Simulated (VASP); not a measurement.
# MgO (I-4m2) in VASP: notebook, part 3 of 3

VASP 6.6.1. The steps go on from the part before.

## Step 4: Single point, HSE06 (epitaxial xy strain -1.8%)

File POSCAR:

```
MgO
1.0
    0.0000000000      2.2407013595      2.3378139462
    2.2407013595      0.0000000000      2.3378139462
    2.2407013595      2.2407013595      0.0000000000
Mg O
1 1
Direct
    0.0000000000      0.0000000000      0.0000000000
    0.2500000000      0.2500000000      0.2500000000
```

File INCAR.step1:

```
SYSTEM = MgO
PREC = Accurate
ENCUT = 520
EDIFF = 1E-5
ISMEAR = 0
SIGMA = 0.01
LREAL = .False.
LASPH = .True.
NELM = 100
ALGO = Normal
ISIF = 2
LWAVE = .True.
NBANDS = 11
GGA = PE
```

File INCAR.step2:

```
SYSTEM = MgO
PREC = Accurate
ENCUT = 520
EDIFF = 1E-7
ISMEAR = 0
SIGMA = 0.01
LREAL = .False.
LASPH = .True.
NELM = 100
ALGO = Normal
ISIF = 2
LWAVE = .False.
LCHARG = .True.
GGA = PE
LHFCALC = .True.
HFSCREEN = 0.2079
PRECFOCK = Normal
LELF = .True.
LVHAR = .True.
NBANDS = 11
ISTART = 1
```

File KPOINTS:

```
Automatic mesh
0
Gamma
  6 6 6
  0 0 0
```

Potentials or basis: VASP PAW PBE potentials, release 64 (Mg, O).

Launch:

```sh
cat potpaw_PBE.64/Mg/POTCAR potpaw_PBE.64/O/POTCAR > POTCAR
cp INCAR.step1 INCAR
mpirun -np 1 vasp_std > vasp.out
cp INCAR.step2 INCAR
mpirun -np 1 vasp_std > vasp.out
```

OUTCAR:

```text
SYSTEM = MgO
   PREC = Accurate
   ENCUT = 520
   EDIFF = 1E-7
   ISMEAR = 0
   LREAL = .False.
   LASPH = .True.
   NELM = 100
   ISIF = 2
   GGA = PE
   LHFCALC = .True.
   HFSCREEN = 0.2079
   PRECFOCK = Normal
   ISTART = 1

 ion  position               nearest neighbor table
   1  0.000  0.000  0.000-   2 1.97   2 1.97   2 1.97   2 1.97
   2  0.250  0.250  0.250-   1 1.97   1 1.97   1 1.97   1 1.97

  LATTYP: Found a body centered tetragonal cell.
 ALAT       =     3.1688302518
 C/A-ratio  =     1.4755059504

  Lattice vectors:

 A1 = (  -2.2407013595,   0.0000000000,   2.3378139462)
 A2 = (   2.2407013595,   0.0000000000,   2.3378139462)
 A3 = (   0.0000000000,   2.2407013595,  -2.3378139462)

Analysis of symmetry for initial positions (statically):
=====================================================================
 Subroutine PRICEL returns:
 Original cell was already a primitive cell.

 Routine SETGRP: Setting up the symmetry group for a
 body centered tetragonal supercell.

 Subroutine GETGRP returns: Found  8 space group operations
 (whereof  8 operations were pure point group operations)
 out of a pool of 16 trial point group operations.

The static configuration has the point symmetry D_2d.

Analysis of symmetry for dynamics (positions and initial velocities):
=====================================================================
 Subroutine PRICEL returns:
 Original cell was already a primitive cell.

 Routine SETGRP: Setting up the symmetry group for a
 body centered tetragonal supercell.

 Subroutine GETGRP returns: Found  8 space group operations
 (whereof  8 operations were pure point group operations)
 out of a pool of 16 trial point group operations.

The dynamic configuration has the point symmetry D_2d.

 Subroutine INISYM returns: Found  8 space group operations
 (whereof  8 operations are pure point group operations),
 and found     1 'primitive' translations

----------------------------------------------------------------------------------------

                                     Primitive cell

  volume of cell :      23.4751

  direct lattice vectors                    reciprocal lattice vectors
     0.000000000  2.240701360  2.337813946    -0.223144418  0.223144418  0.213875018
     2.240701360  0.000000000  2.337813946     0.223144418 -0.223144418  0.213875018
     2.240701360  2.240701360  0.000000000     0.223144418  0.223144418 -0.213875018

  length of vectors
     3.238227390  3.238227390  3.168830252     0.381220914  0.381220914  0.381220914

  position of ions in fractional coordinates (direct lattice)
     0.000000000  0.000000000  0.000000000
     0.250000000  0.250000000  0.250000000

  ion indices of the primitive-cell ions
   primitive index   ion index
                 1           1
                 2           2

----------------------------------------------------------------------------------------

 KPOINTS: Automatic mesh

Automatic generation of k-mesh.
 Grid dimensions read from file:
 generate k-points for:    6    6    6

 Generating k-lattice:

  Cartesian coordinates                     Fractional coordinates (reciprocal lattice)
    -0.037190736  0.037190736  0.035645836     0.166666667  0.000000000  0.000000000
[... 48 lines left out ...]
   NGXF,Y,Z  is equivalent  to a cutoff of  24.64, 24.64, 25.18 a.u.
 SYSTEM =  MgO
   PREC   = accura    normal or accurate (medium, high low for compatibility)
   ISTART =      1    job   : 0-new  1-cont  2-samecut
   ICHARG =      0    charge: 1-file 2-atom 10-const
   ISPIN  =      1    spin polarized calculation?
   LNONCOLLINEAR =      F non collinear calculations
   LSORBIT =      F    spin-orbit coupling
   LASPH  =      T    aspherical Exc in radial PAW
   ENCUT  =  520.0 eV  38.22 Ry    6.18 a.u.   6.02  6.02  5.89*2*pi/ulx,y,z
   NELM   =    100;   NELMIN=  2; NELMDL=  0     # of ELM steps
   EDIFF  = 0.1E-06   stopping-criterion for ELM
   LREAL  =      F    real-space projection
   EDIFFG = 0.1E-05   stopping-criterion for IOM
   NSW    =      0    number of steps for IOM
   IBRION =     -1    ionic relax: 0-MD 1-quasi-New 2-CG
   NFREE  =      0    steps in history (QN), initial steepest desc. (CG)
   ISIF   =      2    stress and relaxation
   ISYM   =      3    0-nonsym 1-usesym 2-fastsym
   POTIM  = 0.5000    time-step for ionic-motion
   TEBEG  =    0.0;   TEEND  =   0.0 temperature during run
   PSTRESS=    0.0 pullay stress
   NELECT =       8.0000    total number of electrons
   NUPDOWN=      -1.0000    fix difference up-down
   EMIN   =  10.00;   EMAX   =-10.00  energy-range for DOS
   EFERMI =   0.00;   METHOD = LEGACY
   ISMEAR =     0;   SIGMA  =   0.01  broadening in eV -4-tet -1-fermi 0-gaus
   EFERMI_NEDOS =   21; number of points for ismear=-14 and -15
   IALGO  =     38    algorithm
   IMIX   =      1    mixing-type and parameters
     AMIX     =   0.40;   BMIX     =  1.00
     AMIX_MAG =   1.60;   BMIX_MAG =  1.00
  volume/ion in A,a.u.               =      11.74        79.21
  Fermi-wavevector in a.u.,A,eV,Ry     =   1.143498  2.160898 17.790820  1.307588
  Thomas-Fermi vector in A             =   2.280193
   LORBIT       =      0    0 simple, 1 ext, 2 COOP (PROOUT), +10 PAW based schemes
   GGA     = PE    functional components
   LHFCALC =     T    Hartree Fock is set to
   PRECFOCK=normal    Normal, Fast or Accurate (Low or Medium for compatibility)
   ENCUT4O =  -1.0   cutoff for four orbital integrals eV
   NKREDX  =     1    reduce k-point grid by
   NKREDY  =     1    reduce k-point grid by
   NKREDZ  =     1    reduce k-point grid by
   AEXX    =    0.2500 exact exchange contribution
   HFSCREEN=    0.2079 screening length (either q_TF or 0.3 A-1)
   HFSCREENC=   0.2079 screening length for correlation (either q_TF or 0.3 A-1)
   ENCUTFOCK=  -1.0 apply spherical cutoff to Coloumb kernel
   IVDW    =     0    specifies the selected vdW correction
   LEPSILON=     F    determine dielectric tensor
   LRPA    =     F    only Hartree local field effects (RPA)
 non-spin polarized calculation
 Gauss-broadening in eV      SIGMA  =   0.01
  energy-cutoff  :      520.00
  volume of cell :       23.48
 maximum number of plane-waves:       652
  NGX = 20; NGY = 20; NGZ = 18

 number of electron       8.0000005 magnetization

 Free energy of the ion-electron system (eV)
  ---------------------------------------------------
  ext. energy  EPLUGINS =         0.00000000
  ---------------------------------------------------
  free energy    TOTEN  =       -13.93470895 eV

  energy without entropy =      -13.93470895  energy(sigma->0) =      -13.93470895

 E-fermi :  -0.2447     XC(G=0):  -8.0550

 val. band max:       -0.3514518572   @ k =   0.0000   0.0000   0.0000
 cond. band min:       4.9263921416   @ k =   0.0000   0.0000   0.0000
 fundamental gap:      5.2778439987
 Fermi energy:        -0.2446870174

 k-point     1 :       0.0000    0.0000    0.0000
  band No.  band energies     occupation
      1     -17.8019      2.00000
      2      -0.4538      2.00000
      3      -0.3515      2.00000
      4      -0.3515      2.00000
      5       4.9264      0.00000
      6      18.5715      0.00000
      7      18.5753      0.00000
      8      18.5753      0.00000
      9      21.2823      0.00000
     10      21.3973      0.00000
     11      22.7047      0.00000
[... 309 lines left out ...]
 k-point    24 :       0.5000   -0.0000    0.3333
  band No.  band energies     occupation
      1     -16.9056      2.00000
      2      -2.8594      2.00000
      3      -1.5679      2.00000
      4      -1.1276      2.00000
      5       8.3674      0.00000
      6      13.0006      0.00000
      7      15.6922      0.00000
      8      17.8601      0.00000
      9      18.8269      0.00000
     10      25.3749      0.00000
     11      26.0673      0.00000

 [... further k-points ...]

------------------------ aborting loop because EDIFF is reached ----------------------------------------

  FORCE on cell =-STRESS in cart. coord.  units (eV):
  Direction    XX          YY          ZZ          XY          YZ          ZX
  --------------------------------------------------------------------------------------
  -------------------------------------------------------------------------------------
  Total        0.3181117      0.3181117     -0.0144482      0.0000000     -0.0000000      0.0000000
  in kB       21.7111240     21.7111240     -0.9860929      0.0000000     -0.0000000      0.0000000
  external PRESSURE =      14.1453851 kB  Pullay stress =       0.0000000 kB

 VOLUME and BASIS-vectors are now :
 -----------------------------------------------------------------------------
  energy-cutoff  :      520.00
  volume of cell :       23.48
      direct lattice vectors                 reciprocal lattice vectors
     0.000000000  2.240701360  2.337813946    -0.223144418  0.223144418  0.213875018
     2.240701360  0.000000000  2.337813946     0.223144418 -0.223144418  0.213875018
     2.240701360  2.240701360  0.000000000     0.223144418  0.223144418 -0.213875018

 POSITION                                       TOTAL-FORCE (eV/Angst)
 -----------------------------------------------------------------------------------
      0.00000      0.00000      0.00000         0.000000      0.000000      0.000000
      1.12035      1.12035      1.16891        -0.000000     -0.000000     -0.000000
 -----------------------------------------------------------------------------------
    total drift:                                0.000001      0.000001      0.000003

  FREE ENERGIE OF THE ION-ELECTRON SYSTEM (eV)
  ---------------------------------------------------
  free  energy   TOTEN  =       -13.9347089530 eV

  energy  without entropy=      -13.9347089530  energy(sigma->0) =      -13.93470895
```

Run time: 28 min. Hardware: 1 thread of Intel Xeon Platinum 8259CL at 2.50GHz (Skylake/Cascade Lake), shared host; peak memory 0.25 GiB.

Results:

```yaml
Free_energy: -13.9347 eV
Pressure: 1.4 GPa
Band_gap_on_the_k_mesh: 5.28 eV
```

Levels at points of the mesh, in eV from the valence-band top:
| k point | band 2 | band 3 | band 4 | band 5 | band 6 | band 7 |
| --- | --- | --- | --- | --- | --- | --- |
| (0.00, 0.00, 0.00) | -0.10 | 0.00 | 0.00 | 5.28 | 18.92 | 18.93 |
| (0.50, 0.00, 0.00) | -3.29 | -0.35 | -0.14 | 10.63 | 11.67 | 16.25 |
| (0.50, 0.50, 0.00) | -2.89 | -0.71 | -0.71 | 7.91 | 13.48 | 16.24 |
| (0.50, 0.00, 0.50) | -2.68 | -0.93 | -0.91 | 7.90 | 13.39 | 16.59 |

Caveat: the cell differs from its parent crystal (epitaxial xy strain -1.8%); the structure was generated, so it needn't be the stable form of MgO; the PAW data sets were made with another functional, which shifts forces and pressure a little.

## Step 5: The runs side by side

| level | k mesh | smearing | grid for exact exchange (PRECFOCK) | share of exact exchange | screening parameter | gap on the mesh (eV) | pressure (GPa) |
| --- | --- | --- | --- | --- | --- | --- | --- |
| PBE | 10 × 10 × 10 | fermi-dirac 0.02 eV | - | - | - | 3.66 | 5.0 |
| r2SCAN | 10 × 10 × 10 | gaussian 0.01 eV | - | - | - | 4.34 | 1.0 |
| HSE06 | 6 × 6 × 6 | gaussian 0.01 eV | Normal | 0.25 | 0.2079 1/Å | 5.28 | 1.4 |

Alike in all rows: task single point; potentials or basis VASP PAW PBE potentials, release 64 (Mg, O); no spin polarisation; cell as given; cutoff (eV) 520.

Caveats: the structure was generated, so it needn't be the stable form of MgO; the PAW data sets were made with another functional, which shifts forces and pressure a little (at least some runs); the cell stands under pressure (at least some runs).

Total energies depend on the potentials used, so only differences within one code and one set of settings carry meaning.
